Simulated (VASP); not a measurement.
# Ta3H (Pm-3m) in VASP: a series of runs

The runs below take Ta3H through single point, relaxation of cell and atoms, with PBE.

All numbers are computed with VASP 6.6.1; they aren't measurements. Logs are shortened: lines on timing, memory, paths and dates and some standing lists are left out, and cuts for length are marked.

## (1) The cell of the first run

Symmetry: Pm-3m, No. 221, cubic system. The conventional cell has a = 4.000 Å, b = 4.000 Å, c = 4.000 Å, α = 90.00°, β = 90.00°, γ = 90.00°. Ta (site symmetry 4/mmm) has 8 Ta at 2.83 Å and 4 H at 2.83 Å within 3.7 Å. Within 3.7 Å of H (site symmetry m-3m) lie 12 Ta at 2.83 Å.

The cell was generated, and may not be a known phase.

## (2) Single point, PBE

INCAR

```
ALGO = Normal ; EDIFF = 1E-6
ENCUT = 500 ; GGA = PE
GGA_COMPAT = F ; ISIF = 2
ISMEAR = 0 ; LASPH = T
LCHARG = T ; LELF = T
LREAL = F ; LVHAR = T
LWAVE = F ; NBANDS = 25
NELM = 120 ; PREC = Accurate
SIGMA = 0.1
```

KPOINTS

```
k-points
0
Gamma
  4 4 4
```

POSCAR

```
Ta3H
1.0
    4.0000719066      0.0000000000      0.0000000000
    0.0000000000      4.0000719066      0.0000000000
    0.0000000000      0.0000000000      4.0000719066
Ta H
3 1
Direct
    0.0000000000      0.5000000000      0.5000000000
    0.5000000000      0.0000000000      0.5000000000
    0.5000000000      0.5000000000      0.0000000000
    0.0000000000      0.0000000000      0.0000000000
```

Potentials or basis: VASP PAW PBE potentials, release 64 (Ta_pv, H).

Launch:

```
$ cat potpaw_PBE.64/Ta_pv/POTCAR potpaw_PBE.64/H/POTCAR > POTCAR
$ mpirun -np 1 vasp_std > vasp.out
```

OUTCAR:

```text
EDIFF = 1E-6
   ENCUT = 500
   GGA = PE
   ISIF = 2
   ISMEAR = 0
   LASPH = T
   LREAL = F
   NELM = 120
   PREC = Accurate

 ion  position               nearest neighbor table
   1  0.000  0.500  0.500-   2 2.83   3 2.83   3 2.83   2 2.83   2 2.83   3 2.83   3 2.83   2 2.83

   2  0.500  0.000  0.500-   1 2.83   3 2.83   3 2.83   1 2.83   3 2.83   3 2.83   1 2.83   1 2.83

   3  0.500  0.500  0.000-   1 2.83   2 2.83   1 2.83   2 2.83   2 2.83   2 2.83   1 2.83   1 2.83

   4  0.000  0.000  0.000-

  LATTYP: Found a simple cubic cell.
 ALAT       =     4.0000719066

  Lattice vectors:

 A1 = (   4.0000719066,   0.0000000000,   0.0000000000)
 A2 = (   0.0000000000,   4.0000719066,   0.0000000000)
 A3 = (   0.0000000000,   0.0000000000,   4.0000719066)

Analysis of symmetry for initial positions (statically):
=====================================================================
 Subroutine PRICEL returns:
 Original cell was already a primitive cell.

 Routine SETGRP: Setting up the symmetry group for a
 simple cubic supercell.

 Subroutine GETGRP returns: Found 48 space group operations
 (whereof 48 operations were pure point group operations)
 out of a pool of 48 trial point group operations.

The static configuration has the point symmetry O_h .

Analysis of symmetry for dynamics (positions and initial velocities):
=====================================================================
 Subroutine PRICEL returns:
 Original cell was already a primitive cell.

 Routine SETGRP: Setting up the symmetry group for a
 simple cubic supercell.

 Subroutine GETGRP returns: Found 48 space group operations
 (whereof 48 operations were pure point group operations)
 out of a pool of 48 trial point group operations.

The dynamic configuration has the point symmetry O_h .

 Subroutine INISYM returns: Found 48 space group operations
 (whereof 48 operations are pure point group operations),
 and found     1 'primitive' translations

----------------------------------------------------------------------------------------

                                     Primitive cell

  volume of cell :      64.0035

  direct lattice vectors                    reciprocal lattice vectors
     4.000071907  0.000000000  0.000000000     0.249995506  0.000000000  0.000000000
     0.000000000  4.000071907  0.000000000     0.000000000  0.249995506  0.000000000
     0.000000000  0.000000000  4.000071907     0.000000000  0.000000000  0.249995506

  length of vectors
     4.000071907  4.000071907  4.000071907     0.249995506  0.249995506  0.249995506

  position of ions in fractional coordinates (direct lattice)
     0.000000000  0.500000000  0.500000000
     0.500000000  0.000000000  0.500000000
     0.500000000  0.500000000  0.000000000
     0.000000000  0.000000000  0.000000000

  ion indices of the primitive-cell ions
   primitive index   ion index
                 1           1
                 2           2
                 3           3
                 4           4

----------------------------------------------------------------------------------------

 KPOINTS: k-points

Automatic generation of k-mesh.
 Grid dimensions read from file:
 generate k-points for:    4    4    4

 Generating k-lattice:

  Cartesian coordinates                     Fractional coordinates (reciprocal lattice)
     0.062498876  0.000000000  0.000000000     0.250000000  0.000000000  0.000000000
     0.000000000  0.062498876  0.000000000     0.000000000  0.250000000  0.000000000
     0.000000000  0.000000000  0.062498876     0.000000000  0.000000000  0.250000000

  Length of vectors
     0.062498876  0.062498876  0.062498876

  Shift w.r.t. Gamma in fractional coordinates (k-lattice)
     0.000000000  0.000000000  0.000000000

 Subroutine IBZKPT returns following result:
 ===========================================

 Found     10 irreducible k-points:

 Following reciprocal coordinates:
            Coordinates               Weight
  0.000000  0.000000  0.000000      1.000000
  0.250000  0.000000  0.000000      6.000000
  0.500000  0.000000  0.000000      3.000000
  0.250000  0.250000  0.000000     12.000000
  0.500000  0.250000  0.000000     12.000000
  0.500000  0.500000  0.000000      3.000000
  0.250000  0.250000  0.250000      8.000000
  0.500000  0.250000  0.250000     12.000000
  0.500000  0.500000  0.250000      6.000000
  0.500000  0.500000  0.500000      1.000000
   k-points           NKPTS =     10   k-points in BZ     NKDIM =     10   number of bands    NBANDS=     25
   number of dos      NEDOS =    301   number of ions     NIONS =      4
   total plane-waves  NPLWV =  27000
   dimension x,y,z NGX =    30 NGY =   30 NGZ =   30
   dimension x,y,z NGXF=    60 NGYF=   60 NGZF=   60
   ions per type =               3   1
   NGX,Y,Z   is equivalent  to a cutoff of  12.47, 12.47, 12.47 a.u.
   NGXF,Y,Z  is equivalent  to a cutoff of  24.94, 24.94, 24.94 a.u.
 SYSTEM =  unknown system
   PREC   = accura    normal or accurate (medium, high low for compatibility)
   ISTART =      0    job   : 0-new  1-cont  2-samecut
   ICHARG =      2    charge: 1-file 2-atom 10-const
   ISPIN  =      1    spin polarized calculation?
   LNONCOLLINEAR =      F non collinear calculations
   LSORBIT =      F    spin-orbit coupling
   LASPH  =      T    aspherical Exc in radial PAW
   ENCUT  =  500.0 eV  36.75 Ry    6.06 a.u.   7.29  7.29  7.29*2*pi/ulx,y,z
   NELM   =    120;   NELMIN=  2; NELMDL= -5     # of ELM steps
   EDIFF  = 0.1E-05   stopping-criterion for ELM
   LREAL  =      F    real-space projection
   EDIFFG = 0.1E-04   stopping-criterion for IOM
   NSW    =      0    number of steps for IOM
   IBRION =     -1    ionic relax: 0-MD 1-quasi-New 2-CG
   NFREE  =      0    steps in history (QN), initial steepest desc. (CG)
   ISIF   =      2    stress and relaxation
   ISYM   =      2    0-nonsym 1-usesym 2-fastsym
   POTIM  = 0.5000    time-step for ionic-motion
   TEBEG  =    0.0;   TEEND  =   0.0 temperature during run
   PSTRESS=    0.0 pullay stress
   NELECT =      34.0000    total number of electrons
   NUPDOWN=      -1.0000    fix difference up-down
   EMIN   =  10.00;   EMAX   =-10.00  energy-range for DOS
   EFERMI =   0.00;   METHOD = LEGACY
   ISMEAR =     0;   SIGMA  =   0.10  broadening in eV -4-tet -1-fermi 0-gaus
   EFERMI_NEDOS =   21; number of points for ismear=-14 and -15
   IALGO  =     38    algorithm
   IMIX   =      4    mixing-type and parameters
     AMIX     =   0.40;   BMIX     =  1.00
     AMIX_MAG =   1.60;   BMIX_MAG =  1.00
  volume/ion in A,a.u.               =      16.00       107.98
  Fermi-wavevector in a.u.,A,eV,Ry     =   1.325867  2.505526 23.918003  1.757924
  Thomas-Fermi vector in A             =   2.455296
   LORBIT       =      0    0 simple, 1 ext, 2 COOP (PROOUT), +10 PAW based schemes
   GGA     = PE    functional components
   LHFCALC =     F    Hartree Fock is set to
   AEXX    =    0.0000 exact exchange contribution
   IVDW    =     0    specifies the selected vdW correction
   LEPSILON=     F    determine dielectric tensor
   LRPA    =     F    only Hartree local field effects (RPA)
 non-spin polarized calculation
 Gauss-broadening in eV      SIGMA  =   0.10
  energy-cutoff  :      500.00
  volume of cell :       64.00
 maximum number of plane-waves:      1647
 NGX is ok and might be reduce to    30
   NGX = 15   NGY = 15   NGZ = 15

 number of electron      33.9999988 magnetization

 Free energy of the ion-electron system (eV)
  ---------------------------------------------------
  ext. energy  EPLUGINS =         0.00000000
  ---------------------------------------------------
  free energy    TOTEN  =       -34.90623038 eV

  energy without entropy =      -34.87907148  energy(sigma->0) =      -34.89265093

 E-fermi :   4.8582     XC(G=0): -11.8617

 val. band max:        4.7776094558   @ k =   0.5000   0.2500   0.2500
 cond. band min:       4.9189007635   @ k =   0.2500   0.2500   0.0000
 fundamental gap:      0.1412913077
 Fermi energy:         4.8581929995

 k-point     1 :       0.0000    0.0000    0.0000
  band No.  band energies     occupation
      1     -29.8988      2.00000
      2     -29.8988      2.00000
      3     -29.8988      2.00000
      4     -29.2098      2.00000
      5     -29.2098      2.00000
      6     -29.2098      2.00000
[... 17 lines left out ...]
     24       9.8889      0.00000
     25       9.8889      0.00000

 k-point     2 :       0.2500    0.0000    0.0000
  band No.  band energies     occupation
      1     -29.8138      2.00000
      2     -29.8138      2.00000
      3     -29.7608      2.00000
      4     -29.2449      2.00000
      5     -29.2449      2.00000
      6     -29.2222      2.00000
[... 17 lines left out ...]
     24       8.6340      0.00000
     25       9.6687      0.00000

 k-point     3 :       0.5000    0.0000    0.0000
  band No.  band energies     occupation
      1     -29.6971      2.00000
      2     -29.6971      2.00000
      3     -29.4401      2.00000
      4     -29.3492      2.00000
      5     -29.3148      2.00000
      6     -29.3148      2.00000
[... 17 lines left out ...]
     24       7.7126      0.00000
     25       7.7126      0.00000

 k-point     4 :       0.2500    0.2500    0.0000
  band No.  band energies     occupation
      1     -29.8690      2.00000
      2     -29.7227      2.00000
      3     -29.5617      2.00000
      4     -29.4418      2.00000
      5     -29.2615      2.00000
      6     -29.1436      2.00000
[... 17 lines left out ...]
     24       9.0397      0.00000
     25       9.1506      0.00000
[... 85 lines left out ...]
 k-point     8 :       0.5000    0.2500    0.2500
  band No.  band energies     occupation
      1     -30.0022      2.00000
      2     -29.6893      2.00000
      3     -29.6381      2.00000
      4     -29.5331      2.00000
      5     -29.2790      2.00000
      6     -29.0082      2.00000
[... 17 lines left out ...]
     24       8.3080      0.00000
     25       8.3929      0.00000

 k-point     9 :       0.5000    0.5000    0.2500
  band No.  band energies     occupation
      1     -30.1132      2.00000
      2     -29.8011      2.00000
      3     -29.6612      2.00000
      4     -29.6612      2.00000
      5     -29.0226      2.00000
      6     -28.9826      2.00000
[... 17 lines left out ...]
     24       8.0472      0.00000
     25       8.8669      0.00000

 k-point    10 :       0.5000    0.5000    0.5000
  band No.  band energies     occupation
      1     -30.2870      2.00000
      2     -29.7992      2.00000
      3     -29.7992      2.00000
      4     -29.7992      2.00000
      5     -28.8397      2.00000
      6     -28.8397      2.00000
[... 17 lines left out ...]
     24       7.4687      0.00000
     25       8.7044      0.00000

------------------------ aborting loop because EDIFF is reached ----------------------------------------

  FORCE on cell =-STRESS in cart. coord.  units (eV):
  Direction    XX          YY          ZZ          XY          YZ          ZX
  --------------------------------------------------------------------------------------
  -------------------------------------------------------------------------------------
  Total       -0.0521947     -0.0521947     -0.0521947     -0.0000000     -0.0000000      0.0000000
  in kB       -1.3065734     -1.3065734     -1.3065734     -0.0000000     -0.0000000      0.0000000
  external PRESSURE =      -1.3065734 kB  Pullay stress =       0.0000000 kB

 VOLUME and BASIS-vectors are now :
 -----------------------------------------------------------------------------
  energy-cutoff  :      500.00
  volume of cell :       64.00
      direct lattice vectors                 reciprocal lattice vectors
     4.000071907  0.000000000  0.000000000     0.249995506  0.000000000  0.000000000
     0.000000000  4.000071907  0.000000000     0.000000000  0.249995506  0.000000000
     0.000000000  0.000000000  4.000071907     0.000000000  0.000000000  0.249995506

 POSITION                                       TOTAL-FORCE (eV/Angst)
 -----------------------------------------------------------------------------------
      0.00000      2.00004      2.00004         0.000000      0.000000      0.000000
      2.00004      0.00000      2.00004         0.000000      0.000000      0.000000
      2.00004      2.00004      0.00000         0.000000      0.000000      0.000000
      0.00000      0.00000      0.00000         0.000000      0.000000      0.000000
 -----------------------------------------------------------------------------------
    total drift:                                0.000000      0.000000     -0.000000

  FREE ENERGIE OF THE ION-ELECTRON SYSTEM (eV)
  ---------------------------------------------------
  free  energy   TOTEN  =       -34.9062303760 eV

  energy  without entropy=      -34.8790714822  energy(sigma->0) =      -34.89265093
```

Wall time 22 s (1 thread of Intel Xeon 8481C, shared host); peak memory 0.16 GiB.

Results:

```yaml
Free_energy: -34.9062 eV
Pressure: -0.1 GPa
Band_gap_on_the_k_mesh: zero (bands 17 and 18 overlap by 2.39 eV)
```

Caveat: the k points lie up to 0.39 Å⁻¹ apart, too coarse for converged energies and pressures of a metal; spin-orbit coupling is left out, which moves the levels of the heavy elements.

## (3) Relaxation of cell and atoms, PBE

This run uses another cell than the first one, of 18.40 Å³/atom.

INCAR

```
  PREC = Accurate
  ENCUT = 500
  EDIFF = 1E-7
  ISMEAR = 0
  SIGMA = 0.1
  LREAL = False
  LASPH = True
  NELM = 120
  ALGO = Normal
  ISIF = 3
  LWAVE = False
  LCHARG = False
  GGA = PE
  IBRION = 2
  NSW = 90
  EDIFFG = -0.04
  GGA_COMPAT = False
  NELMIN = 4
```

KPOINTS

```
Automatic mesh
0
Gamma
  4 4 4
```

POSCAR

```
Ta3H
1.0
    4.1907526400      0.0000000000      0.0000000000
    0.0000000000      4.1907526400      0.0000000000
    0.0000000000      0.0000000000      4.1907526400
Ta H
3 1
Direct
    0.0000000000      0.5000000000      0.5000000000
    0.5000000000      0.0000000000      0.5000000000
    0.5000000000      0.5000000000      0.0000000000
    0.0000000000      0.0000000000      0.0000000000
```

Potentials or basis: VASP PAW PBE potentials, release 64 (Ta_pv, H).

Launch:

```
$ cat potpaw_PBE.64/Ta_pv/POTCAR potpaw_PBE.64/H/POTCAR > POTCAR
$ mpirun -np 1 vasp_std > vasp.out
```

It took 68 s on 1 thread of Intel Xeon (Emerald Rapids), shared host; peak memory 0.19 GiB.

Results (log left out):

| Quantity | Value |
| --- | --- |
| Free energy | -34.9096 eV |
| Relaxed volume | 16.00 Å³/atom |
| Relaxed cell | a = 4.000 Å, b = 4.000 Å, c = 4.000 Å, α = 90.00°, β = 90.00°, γ = 90.00° |
| Space group after relaxing (to 0.1 Å) | Pm-3m (No. 221) |
| Energy gained by relaxing | 137.7 meV/atom |
| Ionic steps | 4 |
| Pressure after relaxing | -0.1 GPa |
| Band gap on the k mesh | zero (bands 17 and 18 overlap by 2.39 eV) |

Step by step:
| step | energy change (eV) | largest force (eV/Å) | pressure (GPa) | volume (Å³) |
| --- | --- | --- | --- | --- |
| 1 | 0.0000 | 0.0000 | -16.36 | 73.60 |
| 2 | 0.1236 | 0.0000 | 27.77 | 55.34 |
| 3 | -0.5502 | 0.0000 | -0.59 | 64.21 |
| 4 | -0.5507 | 0.0000 | -0.06 | 63.99 |

Final structure:
```yaml
crystal:
  lattice:
    - [3.99972, 0.00000, 0.00000]
    - [0.00000, 3.99972, 0.00000]
    - [0.00000, 0.00000, 3.99972]
  atoms:
    - { symbol: Ta, position: [0.00000, 0.50000, 0.50000] }
    - { symbol: Ta, position: [0.50000, 0.00000, 0.50000] }
    - { symbol: Ta, position: [0.50000, 0.50000, 0.00000] }
    - { symbol: H, position: [0.00000, 0.00000, 0.00000] }
```

Levels at points of the mesh, in eV from the Fermi level:
| k point | band 14 | band 15 | band 16 | band 17 | band 18 | band 19 |
| --- | --- | --- | --- | --- | --- | --- |
| (0.00, 0.00, 0.00) | -2.92 | -2.92 | -2.92 | 2.30 | 2.72 | 2.72 |
| (0.50, 0.00, 0.00) | -1.28 | -1.28 | -0.64 | 0.13 | 0.13 | 1.02 |
| (0.50, 0.50, 0.00) | -1.38 | -1.33 | -1.05 | -1.05 | 0.33 | 0.33 |
| (0.50, 0.50, 0.50) | 0.08 | 0.08 | 0.08 | 1.33 | 1.45 | 1.45 |

Caveat: the k points lie up to 0.39 Å⁻¹ apart in the final cell, too coarse for converged energies and pressures of a metal; spin-orbit coupling is left out, which moves the levels of the heavy elements.

## (4) Single point, PBE

This run uses another cell than the first one, of 15.97 Å³/atom.

INCAR

```
SYSTEM = Ta3H
  PREC = Accurate
  ENCUT = 500
  EDIFF = 1E-6
  ISMEAR = 0
  SIGMA = 0.1
  LREAL = .False.
  LASPH = .True.
  NELM = 120
  ALGO = Normal
  ISIF = 2
  LWAVE = .False.
  LCHARG = .False.
  GGA = PE
  NBANDS = 25
  GGA_COMPAT = .False.
```

KPOINTS

```
regular mesh
0
Gamma
  12 12 12
  0 0 0
```

POSCAR

```
Ta3H
1.0
    3.9973307423      0.0000000000      0.0000000000
    0.0000000000      3.9973307423      0.0000000000
    0.0000000000      0.0000000000      3.9973307423
Ta H
3 1
Direct
    0.0000000000      0.5000000000      0.5000000000
    0.5000000000      0.0000000000      0.5000000000
    0.5000000000      0.5000000000      0.0000000000
    0.0000000000      0.0000000000      0.0000000000
```

Launch:

```
$ cat potpaw_PBE.64/Ta_pv/POTCAR potpaw_PBE.64/H/POTCAR > POTCAR
$ mpirun -np 1 vasp_std > vasp.out
```

Wall time 79 s (1 thread of Intel Xeon (Emerald Rapids), shared host); peak memory 0.24 GiB.

The run converged. Its results:

| Property | Result |
| --- | --- |
| Free energy | -35.0027 eV |
| Pressure | 0.1 GPa |
| Band gap on the k mesh | zero (bands 17 and 18 overlap by 2.96 eV) |

Levels at points of the mesh, in eV from the Fermi level:
```tsv
k point	band 13	band 14	band 15	band 16	band 17	band 18	band 19	band 20	band 21	band 22
(0.00, 0.00, 0.00)	-2.94	-2.86	-2.86	-2.86	2.29	2.78	2.78	2.78	3.87	3.87
(0.50, 0.00, 0.00)	-2.32	-1.23	-1.23	-0.60	0.21	0.21	1.08	1.19	1.46	2.50
(0.50, 0.50, 0.00)	-2.46	-1.35	-1.26	-1.01	-1.01	0.41	0.41	1.82	2.03	2.03
(0.50, 0.50, 0.50)	-4.04	0.14	0.14	0.14	1.42	1.47	1.47	1.47	2.25	2.25
```

Caveat: spin-orbit coupling is left out, which moves the levels of the heavy elements.

## (5) Overview

```tsv
task	cell	k mesh	gap on the mesh (eV)	pressure (GPa)
single point	a = 4.000 Å, 4 atoms	4 × 4 × 4	none	-0.1
relaxation of cell and atoms	relaxed from a = 4.191 Å, 4 atoms	4 × 4 × 4	none	-0.1
single point	a = 3.997 Å, 4 atoms	12 × 12 × 12	none	0.1
```

Alike in all rows: level PBE; potentials or basis VASP PAW PBE potentials, release 64 (Ta_pv, H); no spin polarisation; cutoff (eV) 500; smearing gaussian 0.1 eV.

Caveats: some runs use coarse meshes; spin-orbit coupling is left out, which moves the levels of the heavy elements.

Absolute energies hang on the potentials; compare differences alone.

The gap in the log of VASP goes by the Fermi energy; the results here count the filled bands.